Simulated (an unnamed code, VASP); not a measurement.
## One calculation of SnSe, two programs

POSCAR

```
SnSe
1.0
    0.0000000000      3.0100000000      3.0100000000
    3.0100000000      0.0000000000      3.0100000000
    3.0100000000      3.0100000000      0.0000000000
Sn Se
1 1
Direct
    0.0000000000      0.0000000000      0.0000000000
    0.5000000000      0.5000000000      0.5000000000
```

Contents of INCAR.step1:

```
SYSTEM = SnSe
  PREC = Accurate
  ENCUT = 450
  EDIFF = 1E-5
  ISMEAR = -1
  SIGMA = 0.05
  LREAL = .False.
  LASPH = .True.
  NELM = 120
  ALGO = Normal
  ISIF = 2
  LWAVE = .True.
  NBANDS = 17
  GGA = PE
  GGA_COMPAT = .False.
  KPAR = 8
```

The input INCAR.step2:

```
SYSTEM = SnSe
  PREC = Accurate
  ENCUT = 450
  EDIFF = 1E-6
  ISMEAR = -1
  SIGMA = 0.05
  LREAL = .False.
  LASPH = .True.
  NELM = 120
  ALGO = Normal
  ISIF = 2
  LWAVE = .False.
  LCHARG = .True.
  GGA = PE
  LHFCALC = .True.
  AEXX = 0.2
  HFSCREEN = 0.2
  PRECFOCK = Normal
  LVHAR = .True.
  NBANDS = 17
  ISTART = 1
  GGA_COMPAT = .False.
  KPAR = 8
```

The input KPOINTS:

```
Automatic mesh
0
Gamma
  4 4 4
  0 0 0
```

Contents of input.yaml:

```yaml
crystal:
  lattice:
    - [0.0, 3.01, 3.01]
    - [3.01, 0.0, 3.01]
    - [3.01, 3.01, 0.0]
  atoms:
    - { symbol: Sn, position: [0.0, 0.0, 0.0] }
    - { symbol: Se, position: [0.5, 0.5, 0.5] }
kpoints:
  mp_grid: { grid: [4, 4, 4] }
scf:
  occupations: { method: fermi_dirac, width: 0.05 }
hamiltonian:
  xc: { preset: hse06, exx: { coeff: 0.2, omega: 0.2 } }
  pseudopotentials: { kind: all_electron, datasets: crystal }
output:
  forces: true
  stress: true
```

Alike in both runs: task single point; functional PBE-based screened hybrid with a share of 0.2 of exact exchange and HFSCREEN = 0.2; k mesh 4 × 4 × 4; occupations fermi-dirac, width 0.05 eV; no spin polarisation.

|  | VASP | unnamed code |
| --- | --- | --- |
| version | VASP 6.6.1 | unnamed code |
| potentials or method | VASP PAW PBE potentials, release 64 (Sn_d, Se), cutoff 450 eV | all-electron PAW datasets made for the crystal |

|  | VASP | unnamed code | unnamed code less VASP |
| --- | --- | --- | --- |
| gap on the k mesh at the Fermi level (eV) | 0.50 | 0.51 | +0.007 |
| least direct gap on the mesh (eV) | 0.50 | 0.51 | +0.007 |
| pressure (GPa) | -1.6 | -1.6 | +0.03 |

VASP's potentials were made for PBE, not for PBE-based screened hybrid. The unnamed code ran all-electron here, and VASP with PAW potentials.

The k mesh is coarse, so the values compare programs but aren't converged. Noted on the unnamed code's run: the program warned that the printed levels may be off, so bands, gaps and densities of states are rough.

How long it took:

|  | VASP | unnamed code |
| --- | --- | --- |
| wall time | not given | 24 s |
| run on | 8 cores (one MPI rank each) | 1 thread |
| processor | AMD EPYC 9R45 (Zen 5) | Arm Neoverse V2 |
| launch command | `mpirun -np 8 vasp_std > vasp.out` | `dft run input.yaml --threads 1 --pin off --max-ram 3072MiB --backend cpu --events-out ev --progress --plain --runs-dir out` |

Each time is that of a single run on a host shared with other jobs, which can slow it. A run may also have computed things that aren't shown. The unnamed code was a development build. These times show the scale of the cost.
